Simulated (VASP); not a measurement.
# YbCr2 (P6/mmm) in VASP: further runs

Runs on YbCr2. Level: PBE. Tasks: single point.

Everything below comes from runs of VASP 6.6.1. Logs are shortened: lines on timing, memory, paths and dates and some standing lists are left out, and cuts for length are marked.

## (1) The cell of the first run

Symmetry: P6/mmm, No. 191, hexagonal system. Conventional cell: a = 3.667 Å, b = 3.667 Å, c = 4.798 Å, α = 90.00°, β = 90.00°, γ = 120.00°. Yb (site symmetry 6/mmm) has 12 Cr at 3.20 Å and 6 Yb at 3.67 Å within 4.2 Å. Within 2.8 Å of Cr (site symmetry -6m2) lie 3 Cr at 2.12 Å.

## (2) Single point, PBE

Input file INCAR:

```
  ALGO = Fast
  EDIFF = 1E-6
  ENCUT = 520
  GGA = PE
  ISIF = 2
  ISMEAR = 0
  LASPH = True
  LCHARG = False
  LREAL = False
  LWAVE = False
  NBANDS = 31
  NELM = 100
  PREC = Accurate
  SIGMA = 0.1
```

Input file KPOINTS:

```
k-points
0
Gamma
  12 12 10
```

Input file POSCAR:

```
YbCr2
1.0
    3.6668697539      0.0000000000      0.0000000000
   -1.8334348770      3.1756023593      0.0000000000
    0.0000000000      0.0000000000      4.7978093940
Yb Cr
1 2
Direct
    0.0000000000      0.0000000000      0.0000000000
    0.6666666667      0.3333333333      0.5000000000
    0.3333333333      0.6666666667      0.5000000000
```

Potentials or basis: VASP PAW PBE potentials, release 64 (Yb, Cr_pv).

On the command line:

```
$ cat potpaw_PBE.64/Yb/POTCAR potpaw_PBE.64/Cr_pv/POTCAR > POTCAR
$ mpirun -np 1 vasp_std > vasp.out
```

OUTCAR:

```text
EDIFF = 1E-6
   ENCUT = 520
   GGA = PE
   ISIF = 2
   ISMEAR = 0
   LASPH = True
   LREAL = False
   NELM = 100
   PREC = Accurate

 ion  position               nearest neighbor table
   1  0.000  0.000  0.000-   2 3.20   3 3.20   2 3.20   3 3.20   2 3.20   2 3.20   3 3.20   3 3.20
                             2 3.20   2 3.20   3 3.20   3 3.20
   2  0.667  0.333  0.500-   3 2.12   3 2.12   3 2.12   1 3.20   1 3.20   1 3.20   1 3.20   1 3.20
                             1 3.20
   3  0.333  0.667  0.500-   2 2.12   2 2.12   2 2.12   1 3.20   1 3.20   1 3.20   1 3.20   1 3.20
                             1 3.20

  LATTYP: Found a hexagonal cell.
 ALAT       =     3.6668697539
 C/A-ratio  =     1.3084210010

  Lattice vectors:

 A1 = (   3.6668697539,   0.0000000000,   0.0000000000)
 A2 = (  -1.8334348770,   3.1756023593,   0.0000000000)
 A3 = (   0.0000000000,   0.0000000000,   4.7978093940)

Analysis of symmetry for initial positions (statically):
=====================================================================
 Subroutine PRICEL returns:
 Original cell was already a primitive cell.

 Routine SETGRP: Setting up the symmetry group for a
 hexagonal supercell.

 Subroutine GETGRP returns: Found 24 space group operations
 (whereof 24 operations were pure point group operations)
 out of a pool of 24 trial point group operations.

The static configuration has the point symmetry D_6h.

Analysis of symmetry for dynamics (positions and initial velocities):
=====================================================================
 Subroutine PRICEL returns:
 Original cell was already a primitive cell.

 Routine SETGRP: Setting up the symmetry group for a
 hexagonal supercell.

 Subroutine GETGRP returns: Found 24 space group operations
 (whereof 24 operations were pure point group operations)
 out of a pool of 24 trial point group operations.

The dynamic configuration has the point symmetry D_6h.

 Subroutine INISYM returns: Found 24 space group operations
 (whereof 24 operations are pure point group operations),
 and found     1 'primitive' translations

----------------------------------------------------------------------------------------

                                     Primitive cell

  volume of cell :      55.8682

  direct lattice vectors                    reciprocal lattice vectors
     3.666869754  0.000000000  0.000000000     0.272712168  0.157450444  0.000000000
    -1.833434877  3.175602359  0.000000000     0.000000000  0.314900887  0.000000000
     0.000000000  0.000000000  4.797809394     0.000000000  0.000000000  0.208428455

  length of vectors
     3.666869754  3.666869754  4.797809394     0.314900887  0.314900887  0.208428455

  position of ions in fractional coordinates (direct lattice)
     0.000000000  0.000000000  0.000000000
     0.666666667  0.333333333  0.500000000
     0.333333333  0.666666667  0.500000000

  ion indices of the primitive-cell ions
   primitive index   ion index
                 1           1
                 2           2
                 3           3

----------------------------------------------------------------------------------------

 KPOINTS: k-points

Automatic generation of k-mesh.
 Grid dimensions read from file:
 generate k-points for:   12   12   10

 Generating k-lattice:

  Cartesian coordinates                     Fractional coordinates (reciprocal lattice)
     0.022726014  0.013120870  0.000000000     0.083333333  0.000000000  0.000000000
     0.000000000  0.026241741  0.000000000     0.000000000  0.083333333  0.000000000
     0.000000000  0.000000000  0.020842846     0.000000000  0.000000000  0.100000000

  Length of vectors
     0.026241741  0.026241741  0.020842846

  Shift w.r.t. Gamma in fractional coordinates (k-lattice)
     0.000000000  0.000000000  0.000000000

 Subroutine IBZKPT returns following result:
 ===========================================

 Found    114 irreducible k-points:

 Following reciprocal coordinates:
            Coordinates               Weight
  0.000000  0.000000  0.000000      1.000000
  0.083333  0.000000  0.000000      6.000000
  0.166667 -0.000000  0.000000      6.000000
  0.250000 -0.000000  0.000000      6.000000
  0.333333 -0.000000  0.000000      6.000000
  0.416667  0.000000  0.000000      6.000000
[... 16 lines left out ...]
  0.250000 -0.000000  0.100000     12.000000
  0.333333 -0.000000  0.100000     12.000000
 [... further k-points ...]
   k-points           NKPTS =    114   k-points in BZ     NKDIM =    114   number of bands    NBANDS=     31
   number of dos      NEDOS =    301   number of ions     NIONS =      3
   total plane-waves  NPLWV =  28224
   dimension x,y,z NGX =    28 NGY =   28 NGZ =   36
   dimension x,y,z NGXF=    56 NGYF=   56 NGZF=   72
   ions per type =               1   2
   NGX,Y,Z   is equivalent  to a cutoff of  12.69, 12.69, 12.47 a.u.
   NGXF,Y,Z  is equivalent  to a cutoff of  25.39, 25.39, 24.95 a.u.
 SYSTEM =  unknown system
   PREC   = accura    normal or accurate (medium, high low for compatibility)
   ISTART =      0    job   : 0-new  1-cont  2-samecut
   ICHARG =      2    charge: 1-file 2-atom 10-const
   ISPIN  =      1    spin polarized calculation?
   LNONCOLLINEAR =      F non collinear calculations
   LSORBIT =      F    spin-orbit coupling
   LASPH  =      T    aspherical Exc in radial PAW
   ENCUT  =  520.0 eV  38.22 Ry    6.18 a.u.   6.82  6.82  8.92*2*pi/ulx,y,z
   NELM   =    100;   NELMIN=  2; NELMDL= -5     # of ELM steps
   EDIFF  = 0.1E-05   stopping-criterion for ELM
   LREAL  =      F    real-space projection
   EDIFFG = 0.1E-04   stopping-criterion for IOM
   NSW    =      0    number of steps for IOM
   IBRION =     -1    ionic relax: 0-MD 1-quasi-New 2-CG
   NFREE  =      0    steps in history (QN), initial steepest desc. (CG)
   ISIF   =      2    stress and relaxation
   ISYM   =      2    0-nonsym 1-usesym 2-fastsym
   POTIM  = 0.5000    time-step for ionic-motion
   TEBEG  =    0.0;   TEEND  =   0.0 temperature during run
   PSTRESS=    0.0 pullay stress
   NELECT =      48.0000    total number of electrons
   NUPDOWN=      -1.0000    fix difference up-down
   EMIN   =  10.00;   EMAX   =-10.00  energy-range for DOS
   EFERMI =   0.00;   METHOD = LEGACY
   ISMEAR =     0;   SIGMA  =   0.10  broadening in eV -4-tet -1-fermi 0-gaus
   EFERMI_NEDOS =   21; number of points for ismear=-14 and -15
   IALGO  =     68    algorithm
   IMIX   =      4    mixing-type and parameters
     AMIX     =   0.40;   BMIX     =  1.00
     AMIX_MAG =   1.60;   BMIX_MAG =  1.00
  volume/ion in A,a.u.               =      18.62       125.67
  Fermi-wavevector in a.u.,A,eV,Ry     =   1.556325  2.941028 32.955331  2.422148
  Thomas-Fermi vector in A             =   2.660137
   LORBIT       =      0    0 simple, 1 ext, 2 COOP (PROOUT), +10 PAW based schemes
   GGA     = PE    functional components
   LHFCALC =     F    Hartree Fock is set to
   AEXX    =    0.0000 exact exchange contribution
   IVDW    =     0    specifies the selected vdW correction
   LEPSILON=     F    determine dielectric tensor
   LRPA    =     F    only Hartree local field effects (RPA)
 non-spin polarized calculation
 RMM-DIIS sequential band-by-band and
 Gauss-broadening in eV      SIGMA  =   0.10
  energy-cutoff  :      520.00
  volume of cell :       55.87
 maximum number of plane-waves:      1518
 NGX is ok and might be reduce to    28
   NGX = 13   NGY = 13   NGZ = 17

 number of electron      48.0000030 magnetization

 Free energy of the ion-electron system (eV)
  ---------------------------------------------------
  ext. energy  EPLUGINS =         0.00000000
  ---------------------------------------------------
  free energy    TOTEN  =       -20.57459132 eV

  energy without entropy =      -20.55223481  energy(sigma->0) =      -20.56341306

 E-fermi :   4.8722     XC(G=0): -11.4881

 val. band max:        4.8718669088   @ k =   0.5000  -0.0000   0.5000
 cond. band min:       4.8811141388   @ k =   0.3333  -0.0000   0.0000
 fundamental gap:      0.0092472300
 Fermi energy:         4.8722005745

 k-point     1 :       0.0000    0.0000    0.0000
  band No.  band energies     occupation
      1     -46.1888      2.00000
      2     -38.1788      2.00000
      3     -38.1788      2.00000
      4     -37.3966      2.00000
      5     -36.9607      2.00000
      6     -36.7523      2.00000
[... 23 lines left out ...]
     30       7.2680      0.00000
     31       8.6699      0.00000

 k-point     2 :       0.0833    0.0000    0.0000
  band No.  band energies     occupation
      1     -46.1880      2.00000
      2     -38.1886      2.00000
      3     -38.1618      2.00000
      4     -37.3900      2.00000
      5     -36.9674      2.00000
      6     -36.7702      2.00000
[... 23 lines left out ...]
     30       7.4099      0.00000
     31       8.7144      0.00000

 k-point     3 :       0.1667   -0.0000    0.0000
  band No.  band energies     occupation
      1     -46.1858      2.00000
      2     -38.2147      2.00000
      3     -38.1130      2.00000
      4     -37.3709      2.00000
      5     -36.9867      2.00000
      6     -36.8214      2.00000
[... 23 lines left out ...]
     30       7.7725      0.00000
     31       8.8329      0.00000

 k-point     4 :       0.2500   -0.0000    0.0000
  band No.  band energies     occupation
      1     -46.1827      2.00000
      2     -38.2487      2.00000
      3     -38.0397      2.00000
      4     -37.3413      2.00000
      5     -37.0166      2.00000
      6     -36.8980      2.00000
[... 23 lines left out ...]
     30       8.1935      0.00000
     31       8.9305      0.00000

 k-point     5 :       0.3333   -0.0000    0.0000
  band No.  band energies     occupation
      1     -46.1796      2.00000
      2     -38.2811      2.00000
      3     -37.9551      2.00000
      4     -37.3048      2.00000
      5     -37.0534      2.00000
      6     -36.9857      2.00000
[... 23 lines left out ...]
     30       8.4725      0.00000
     31       9.1810      0.00000
[... 542 lines left out ...]
     30       7.7290      0.00000
     31       8.8175      0.00000

 k-point    22 :       0.1667   -0.0000    0.1000
  band No.  band energies     occupation
      1     -46.1858      2.00000
      2     -38.2147      2.00000
      3     -38.1130      2.00000
      4     -37.3709      2.00000
      5     -36.9867      2.00000
      6     -36.8214      2.00000
[... 23 lines left out ...]
     30       8.0965      0.00000
     31       8.9355      0.00000

 k-point    23 :       0.2500   -0.0000    0.1000
  band No.  band energies     occupation
      1     -46.1827      2.00000
      2     -38.2487      2.00000
      3     -38.0397      2.00000
      4     -37.3413      2.00000
      5     -37.0166      2.00000
      6     -36.8981      2.00000
[... 23 lines left out ...]
     30       8.4422      0.00000
     31       8.9304      0.00000

 k-point    24 :       0.3333   -0.0000    0.1000
  band No.  band energies     occupation
      1     -46.1796      2.00000
      2     -38.2811      2.00000
      3     -37.9552      2.00000
      4     -37.3048      2.00000
      5     -37.0534      2.00000
      6     -36.9857      2.00000
[... 23 lines left out ...]
     30       8.5497      0.00000
     31       9.2085      0.00000

 [... further k-points ...]
[... 5 lines left out ...]
  --------------------------------------------------------------------------------------
  -------------------------------------------------------------------------------------
  Total        0.5559761      0.5559761      0.3999924     -0.0000000      0.0000000      0.0000000
  in kB       15.9441779     15.9441779     11.4709054     -0.0000000      0.0000000      0.0000000
  external PRESSURE =      14.4530871 kB  Pullay stress =       0.0000000 kB

 VOLUME and BASIS-vectors are now :
 -----------------------------------------------------------------------------
  energy-cutoff  :      520.00
  volume of cell :       55.87
      direct lattice vectors                 reciprocal lattice vectors
     3.666869754  0.000000000  0.000000000     0.272712168  0.157450444  0.000000000
    -1.833434877  3.175602359  0.000000000     0.000000000  0.314900887  0.000000000
     0.000000000  0.000000000  4.797809394     0.000000000  0.000000000  0.208428455

 POSITION                                       TOTAL-FORCE (eV/Angst)
 -----------------------------------------------------------------------------------
      0.00000      0.00000      0.00000         0.000000      0.000000      0.000000
      1.83343      1.05853      2.39890         0.000000      0.000000      0.000000
     -0.00000      2.11707      2.39890        -0.000000     -0.000000     -0.000000
 -----------------------------------------------------------------------------------
    total drift:                               -0.000000      0.000000      0.000000

  FREE ENERGIE OF THE ION-ELECTRON SYSTEM (eV)
  ---------------------------------------------------
  free  energy   TOTEN  =       -20.5745913164 eV

  energy  without entropy=      -20.5522348063  energy(sigma->0) =      -20.56341306
```

It took 7.1 min on 1 thread of Intel Xeon 6975P-C (Granite Rapids), shared host; peak memory 0.34 GiB.

Results:

- Free energy: -20.5746 eV
- Pressure: 1.4 GPa
- Band gap on the k mesh: zero (band 24 reaches 6.11 eV, above the bottom of band 25 at 4.67 eV)

Caveat: spin-orbit coupling is left out, which moves the levels of the heavy elements; without U or exact exchange the f levels are misplaced, which can close gaps and shift moments and volumes. Spin polarisation is off, so any magnetic state and its effect on volume and gap are missing.

(Continued in part 2 of 2.)
